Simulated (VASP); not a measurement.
# YTe (I4mm) in VASP: a series of runs

The runs below take YTe through single point, with LDA.

Program: VASP 6.6.1. These are calculated values, not measurements. Logs are shortened: lines on timing, memory, paths and dates and some standing lists are left out, and cuts for length are marked.

### 1 The cell of the first run

It takes space group I4mm (No. 107, tetragonal). Conventional cell: a = 4.299 Å, b = 4.299 Å, c = 6.080 Å, α = 90.00°, β = 90.00°, γ = 90.00°. Within 3.5 Å of Y (site symmetry 4mm) lie 6 Te at 2.68 to 3.40 Å. Within 3.5 Å of Te (site symmetry 4mm) lie 6 Y at 2.68 to 3.40 Å.

### 2 Single point, LDA (shortest bond scaled by 0.88)

Contents of INCAR:

```
SYSTEM = YTe
PREC     = Accurate       ! precision mode
ENCUT    = 500            ! plane-wave cutoff, eV
EDIFF    = 1E-6           ! SCF threshold, eV
ISMEAR   = -1             ! smearing method
SIGMA    = 0.05           ! smearing width, eV
LREAL    = .FALSE.        ! projectors in reciprocal space
LASPH    = .TRUE.         ! aspherical terms in the spheres
NELM     = 120            ! most SCF steps
ALGO     = Normal         ! electronic algorithm
ISIF     = 2              ! what is computed and relaxed
LWAVE    = .FALSE.        ! write WAVECAR
LCHARG   = .TRUE.         ! write CHGCAR
LELF     = .TRUE.         ! ELF
LVHAR    = .TRUE.       
NBANDS   = 16             ! bands
GGA_COMPAT= .FALSE.
```

Contents of KPOINTS:

```
regular mesh
0
G
  9 9 9
  0 0 0
```

Contents of POSCAR:

```
YTe
1.0
    0.0000000000      3.0400000000      3.0400000000
    3.0400000000      0.0000000000      3.0400000000
    3.0400000000      3.0400000000      0.0000000000
Y Te
1 1
Direct
    0.4700000000      0.4700000000      0.5300000000
    0.0300000000      0.0300000000     -0.0300000000
```

Potentials or basis: VASP PAW LDA potentials, release 64 (Y_sv, Te).

On the command line:

```bash
> cat potpaw_LDA.64/Y_sv/POTCAR potpaw_LDA.64/Te/POTCAR > POTCAR
> mpirun -np 1 vasp_std > vasp.out
```

OUTCAR:

```text
SYSTEM = YTe
   PREC = Accurate
   ENCUT = 500
   EDIFF = 1E-6
   ISMEAR = -1
   LREAL = .FALSE.
   LASPH = .TRUE.
   NELM = 120
   ISIF = 2

 ion  position               nearest neighbor table
   1  0.470  0.470  0.530-   2 2.68   2 3.06   2 3.06   2 3.06   2 3.06   2 3.40
   2  0.030  0.030  0.970-   1 2.68   1 3.06   1 3.06   1 3.06   1 3.06   1 3.40

  LATTYP: Found a face centered cubic cell.
 ALAT       =     6.0800000000

  Lattice vectors:

 A1 = (   0.0000000000,   3.0400000000,   3.0400000000)
 A2 = (   3.0400000000,   0.0000000000,   3.0400000000)
 A3 = (   3.0400000000,   3.0400000000,   0.0000000000)

Analysis of symmetry for initial positions (statically):
=====================================================================
 Subroutine PRICEL returns:
 Original cell was already a primitive cell.

 Routine SETGRP: Setting up the symmetry group for a
 face centered cubic supercell.

 Subroutine GETGRP returns: Found  8 space group operations
 (whereof  8 operations were pure point group operations)
 out of a pool of 48 trial point group operations.

The static configuration has the point symmetry C_4v.

Analysis of symmetry for dynamics (positions and initial velocities):
=====================================================================
 Subroutine PRICEL returns:
 Original cell was already a primitive cell.

 Routine SETGRP: Setting up the symmetry group for a
 face centered cubic supercell.

 Subroutine GETGRP returns: Found  8 space group operations
 (whereof  8 operations were pure point group operations)
 out of a pool of 48 trial point group operations.

The dynamic configuration has the point symmetry C_4v.

 Subroutine INISYM returns: Found  8 space group operations
 (whereof  8 operations are pure point group operations),
 and found     1 'primitive' translations

----------------------------------------------------------------------------------------

                                     Primitive cell

  volume of cell :      56.1889

  direct lattice vectors                    reciprocal lattice vectors
     0.000000000  3.040000000  3.040000000    -0.164473684  0.164473684  0.164473684
     3.040000000  0.000000000  3.040000000     0.164473684 -0.164473684  0.164473684
     3.040000000  3.040000000  0.000000000     0.164473684  0.164473684 -0.164473684

  length of vectors
     4.299209230  4.299209230  4.299209230     0.284876778  0.284876778  0.284876778

  position of ions in fractional coordinates (direct lattice)
     0.470000000  0.470000000  0.530000000
     0.030000000  0.030000000  0.970000000

  ion indices of the primitive-cell ions
   primitive index   ion index
                 1           1
                 2           2

----------------------------------------------------------------------------------------

 KPOINTS: regular mesh

Automatic generation of k-mesh.
 Grid dimensions read from file:
 generate k-points for:    9    9    9

 Generating k-lattice:

  Cartesian coordinates                     Fractional coordinates (reciprocal lattice)
    -0.018274854  0.018274854  0.018274854     0.111111111  0.000000000  0.000000000
     0.018274854 -0.018274854  0.018274854     0.000000000  0.111111111  0.000000000
     0.018274854  0.018274854 -0.018274854     0.000000000  0.000000000  0.111111111

  Length of vectors
     0.031652975  0.031652975  0.031652975

  Shift w.r.t. Gamma in fractional coordinates (k-lattice)
     0.000000000  0.000000000  0.000000000

 Subroutine IBZKPT returns following result:
 ===========================================

 Found     75 irreducible k-points:

 Following reciprocal coordinates:
            Coordinates               Weight
  0.000000  0.000000  0.000000      1.000000
  0.111111  0.000000  0.000000      8.000000
  0.222222  0.000000  0.000000      8.000000
  0.333333  0.000000  0.000000      8.000000
  0.444444  0.000000  0.000000      8.000000
  0.111111  0.111111  0.000000      2.000000
[... 16 lines left out ...]
  0.000000  0.222222  0.222222      4.000000
  0.333333  0.222222  0.000000      8.000000
 [... further k-points ...]
   k-points           NKPTS =     75   k-points in BZ     NKDIM =     75   number of bands    NBANDS=     16
   number of dos      NEDOS =    301   number of ions     NIONS =      2
   total plane-waves  NPLWV =  32768
   dimension x,y,z NGX =    32 NGY =   32 NGZ =   32
   dimension x,y,z NGXF=    64 NGYF=   64 NGZF=   64
   ions per type =               1   1
   NGX,Y,Z   is equivalent  to a cutoff of  12.37, 12.37, 12.37 a.u.
   NGXF,Y,Z  is equivalent  to a cutoff of  24.75, 24.75, 24.75 a.u.
 SYSTEM =  YTe
   PREC   = accura    normal or accurate (medium, high low for compatibility)
   ISTART =      0    job   : 0-new  1-cont  2-samecut
   ICHARG =      2    charge: 1-file 2-atom 10-const
   ISPIN  =      1    spin polarized calculation?
   LNONCOLLINEAR =      F non collinear calculations
   LSORBIT =      F    spin-orbit coupling
   LASPH  =      T    aspherical Exc in radial PAW
   ENCUT  =  500.0 eV  36.75 Ry    6.06 a.u.   7.84  7.84  7.84*2*pi/ulx,y,z
   NELM   =    120;   NELMIN=  2; NELMDL= -5     # of ELM steps
   EDIFF  = 0.1E-05   stopping-criterion for ELM
   LREAL  =      F    real-space projection
   EDIFFG = 0.1E-04   stopping-criterion for IOM
   NSW    =      0    number of steps for IOM
   IBRION =     -1    ionic relax: 0-MD 1-quasi-New 2-CG
   NFREE  =      0    steps in history (QN), initial steepest desc. (CG)
   ISIF   =      2    stress and relaxation
   ISYM   =      2    0-nonsym 1-usesym 2-fastsym
   POTIM  = 0.5000    time-step for ionic-motion
   TEBEG  =    0.0;   TEEND  =   0.0 temperature during run
   PSTRESS=    0.0 pullay stress
   NELECT =      17.0000    total number of electrons
   NUPDOWN=      -1.0000    fix difference up-down
   EMIN   =  10.00;   EMAX   =-10.00  energy-range for DOS
   EFERMI =   0.00;   METHOD = LEGACY
   ISMEAR =    -1;   SIGMA  =   0.05  broadening in eV -4-tet -1-fermi 0-gaus
   EFERMI_NEDOS =   21; number of points for ismear=-14 and -15
   IALGO  =     38    algorithm
   IMIX   =      4    mixing-type and parameters
     AMIX     =   0.40;   BMIX     =  1.00
     AMIX_MAG =   1.60;   BMIX_MAG =  1.00
  volume/ion in A,a.u.               =      28.09       189.59
  Fermi-wavevector in a.u.,A,eV,Ry     =   1.099025  2.076856 16.433877  1.207856
  Thomas-Fermi vector in A             =   2.235412
   LORBIT       =      0    0 simple, 1 ext, 2 COOP (PROOUT), +10 PAW based schemes
   GGA     = CA    functional components
   LHFCALC =     F    Hartree Fock is set to
   AEXX    =    0.0000 exact exchange contribution
   IVDW    =     0    specifies the selected vdW correction
   LEPSILON=     F    determine dielectric tensor
   LRPA    =     F    only Hartree local field effects (RPA)
 non-spin polarized calculation
  energy-cutoff  :      500.00
  volume of cell :       56.19
 maximum number of plane-waves:      1438
   NGX = 15   NGY = 15   NGZ = 15

 number of electron      17.0000001 magnetization

 Free energy of the ion-electron system (eV)
  ---------------------------------------------------
  ext. energy  EPLUGINS =         0.00000000
  ---------------------------------------------------
  free energy    TOTEN  =       -13.13563729 eV

  energy without entropy =      -13.12617433  energy(sigma->0) =      -13.13090581

 E-fermi :   6.8380     XC(G=0): -10.1262

 val. band max:        6.8168576301   @ k =   0.0000   0.1111   0.1111
 cond. band min:       6.8422016642   @ k =   0.2222   0.0000   0.0000
 fundamental gap:      0.0253440340
 Fermi energy:         6.8379793716

 k-point     1 :       0.0000    0.0000    0.0000
  band No.  band energies     occupation
      1     -36.5105      2.00000
      2     -16.7342      2.00000
      3     -16.6285      2.00000
      4     -16.6285      2.00000
      5      -6.3719      2.00000
      6       4.2362      2.00000
[... 8 lines left out ...]
     15      11.9846      0.00000
     16      16.8377      0.00000

 k-point     2 :       0.1111    0.0000    0.0000
  band No.  band energies     occupation
      1     -36.5096      2.00000
      2     -16.7432      2.00000
      3     -16.6397      2.00000
      4     -16.6296      2.00000
      5      -6.2603      2.00000
      6       3.4730      2.00000
[... 8 lines left out ...]
     15      12.3986      0.00000
     16      15.4637      0.00000

 k-point     3 :       0.2222    0.0000    0.0000
  band No.  band energies     occupation
      1     -36.5072      2.00000
      2     -16.7725      2.00000
      3     -16.6606      2.00000
      4     -16.6324      2.00000
      5      -5.9594      2.00000
      6       2.3372      2.00000
[... 8 lines left out ...]
     15      12.9993      0.00000
     16      14.3981      0.00000

 k-point     4 :       0.3333    0.0000    0.0000
  band No.  band energies     occupation
      1     -36.5045      2.00000
      2     -16.8144      2.00000
      3     -16.6747      2.00000
      4     -16.6355      2.00000
      5      -5.5746      2.00000
      6       1.2997      2.00000
[... 8 lines left out ...]
     15      13.2302      0.00000
     16      13.3533      0.00000

 k-point     5 :       0.4444    0.0000    0.0000
  band No.  band energies     occupation
      1     -36.5028      2.00000
      2     -16.8442      2.00000
      3     -16.6808      2.00000
      4     -16.6375      2.00000
      5      -5.2880      2.00000
      6       0.6725      2.00000
[... 8 lines left out ...]
     15      12.8997      0.00000
     16      13.1621      0.00000

 k-point     6 :       0.1111    0.1111    0.0000
  band No.  band energies     occupation
      1     -36.5092      2.00000
      2     -16.7521      2.00000
      3     -16.6342      2.00000
      4     -16.6342      2.00000
      5      -6.2243      2.00000
      6       3.3020      2.00000
[... 8 lines left out ...]
     15      12.5557      0.00000
     16      15.5801      0.00000
[... 267 lines left out ...]
 k-point    21 :       0.0000   -0.1111    0.1111
  band No.  band energies     occupation
      1     -36.5081      2.00000
      2     -16.7616      2.00000
      3     -16.6434      2.00000
      4     -16.6396      2.00000
      5      -6.0890      2.00000
      6       2.8257      2.00000
[... 8 lines left out ...]
     15      12.9458      0.00000
     16      14.2443      0.00000

 k-point    22 :       0.2222    0.2222    0.0000
  band No.  band energies     occupation
      1     -36.5059      2.00000
      2     -16.7945      2.00000
      3     -16.6486      2.00000
      4     -16.6486      2.00000
      5      -5.8900      2.00000
      6       2.1258      2.00000
[... 8 lines left out ...]
     15      13.8011      0.00000
     16      13.8684      0.00000

 k-point    23 :       0.0000    0.2222    0.2222
  band No.  band energies     occupation
      1     -36.5061      2.00000
      2     -16.7594      2.00000
      3     -16.6795      2.00000
      4     -16.6466      2.00000
      5      -5.9094      2.00000
      6       2.1512      2.00000
[... 8 lines left out ...]
     15      12.9080      0.00000
     16      13.7347      0.00000

 k-point    24 :       0.3333    0.2222    0.0000
  band No.  band energies     occupation
      1     -36.5037      2.00000
      2     -16.8203      2.00000
      3     -16.6617      2.00000
      4     -16.6551      2.00000
      5      -5.6762      2.00000
      6       1.7304      2.00000
[... 8 lines left out ...]
     15      13.6115      0.00000
     16      14.0408      0.00000

 [... further k-points ...]

------------------------ aborting loop because EDIFF is reached ----------------------------------------

  FORCE on cell =-STRESS in cart. coord.  units (eV):
  Direction    XX          YY          ZZ          XY          YZ          ZX
  --------------------------------------------------------------------------------------
  -------------------------------------------------------------------------------------
  Total       -0.8538460     -0.8538460      4.1928778      0.0000000      0.0000000      0.0000000
  in kB      -24.3466583    -24.3466583    119.5561821      0.0000000      0.0000000      0.0000000
  external PRESSURE =      23.6209552 kB  Pullay stress =       0.0000000 kB

 VOLUME and BASIS-vectors are now :
 -----------------------------------------------------------------------------
  energy-cutoff  :      500.00
  volume of cell :       56.19
      direct lattice vectors                 reciprocal lattice vectors
     0.000000000  3.040000000  3.040000000    -0.164473684  0.164473684  0.164473684
     3.040000000  0.000000000  3.040000000     0.164473684 -0.164473684  0.164473684
     3.040000000  3.040000000  0.000000000     0.164473684  0.164473684 -0.164473684

 POSITION                                       TOTAL-FORCE (eV/Angst)
 -----------------------------------------------------------------------------------
      3.04000      3.04000      2.85760         0.000000      0.000000      2.839594
      3.04000      3.04000      0.18240         0.000000      0.000000     -2.839594
 -----------------------------------------------------------------------------------
    total drift:                               -0.000000     -0.000000     -0.000819

  FREE ENERGIE OF THE ION-ELECTRON SYSTEM (eV)
  ---------------------------------------------------
  free  energy   TOTEN  =       -13.1356372946 eV

  energy  without entropy=      -13.1261743329  energy(sigma->0) =      -13.13090581
```

It took 32 s on 1 thread of Intel Xeon 8481C, shared host; peak memory 0.21 GiB.

Results:

- Free energy: -13.1356 eV
- Pressure: 2.4 GPa
- Largest force: 2.840 eV/Å
- Band gap on the k mesh: zero (an odd number of electrons rules out a gap without spin polarisation)

Forces in eV/Å, atoms in the order of the input:
```
Y    0.000  0.000  2.840
Te   0.000  0.000 -2.840
```

Levels at points of the mesh, in eV from the Fermi level:
| k point | band 5 | band 6 | band 7 | band 8 | band 9 | band 10 | band 11 | band 12 | band 13 | band 14 |
| --- | --- | --- | --- | --- | --- | --- | --- | --- | --- | --- |
| (0.00, 0.00, 0.00) | -13.21 | -2.60 | -2.57 | -2.57 | -0.13 | 0.38 | 0.38 | 0.48 | 1.25 | 1.54 |

Caveat: the cell differs from its parent crystal (shortest bond scaled by 0.88); the stress differs along the axes, from -2 to 12 GPa; spin-orbit coupling is left out, which moves the levels of the heavy elements; an odd number of electrons without spin polarisation forces a metal; a magnetic or distorted state may lie lower.

### 3 Single point, LDA (shortest bond scaled by 0.76)

Contents of INCAR:

```
SYSTEM = YTe
PREC = Accurate ; ENCUT = 500
EDIFF = 1E-6 ; ISMEAR = -1
SIGMA = 0.05 ; LREAL = .False.
LASPH = .True. ; NELM = 120
ALGO = Normal ; ISIF = 2
LWAVE = .False. ; LCHARG = .False.
GGA = CA ; NBANDS = 16
GGA_COMPAT = .False.
```

Contents of KPOINTS:

```
Automatic mesh
0
Gamma
  9 9 9
  0 0 0
```

Contents of POSCAR:

```
YTe
1.0
    0.0000000000      3.0400000000      3.0400000000
    3.0400000000      0.0000000000      3.0400000000
    3.0400000000      3.0400000000      0.0000000000
Y Te
1 1
Direct
    0.4400000000      0.4400000000      0.5600000000
    0.0600000000      0.0600000000     -0.0600000000
```

Potentials or basis: VASP PAW LDA potentials, release 64 (Y_sv, Te).

On the command line:

```bash
> cat potpaw_LDA.64/Y_sv/POTCAR potpaw_LDA.64/Te/POTCAR > POTCAR
> mpirun -np 1 vasp_std > vasp.out
```

Run time: 30 s. Hardware: 1 thread of Intel Xeon (Emerald Rapids), shared host; peak memory 0.21 GiB.

The run converged. Its results:

* Free energy: -10.9476 eV
* Pressure: 18.0 GPa
* Largest force: 10.569 eV/Å
* Band gap on the k mesh: zero (an odd number of electrons rules out a gap without spin polarisation)

Forces in eV/Å, atoms in the order of the input:
```
Y     0.000   0.000  10.569
Te    0.000   0.000 -10.569
```

Stress tensor (GPa, compression positive):
```
-3.93  0.00  0.00
 0.00 -3.93  0.00
 0.00  0.00 61.92
```

Levels at points of the mesh, in eV from the Fermi level:
| k point | band 7 | band 8 | band 9 | band 10 | band 11 | band 12 |
| --- | --- | --- | --- | --- | --- | --- |
| (0.00, 0.00, 0.00) | -3.33 | -2.91 | 0.18 | 0.78 | 1.29 | 1.68 |

Caveat: the cell differs from its parent crystal (shortest bond scaled by 0.76); the stress differs along the axes, from -4 to 62 GPa; spin-orbit coupling is left out, which moves the levels of the heavy elements; an odd number of electrons without spin polarisation forces a metal; a magnetic or distorted state may lie lower.

[end of part 1 of 2]

The gap in the log of VASP goes by the Fermi energy; the results here count the filled bands.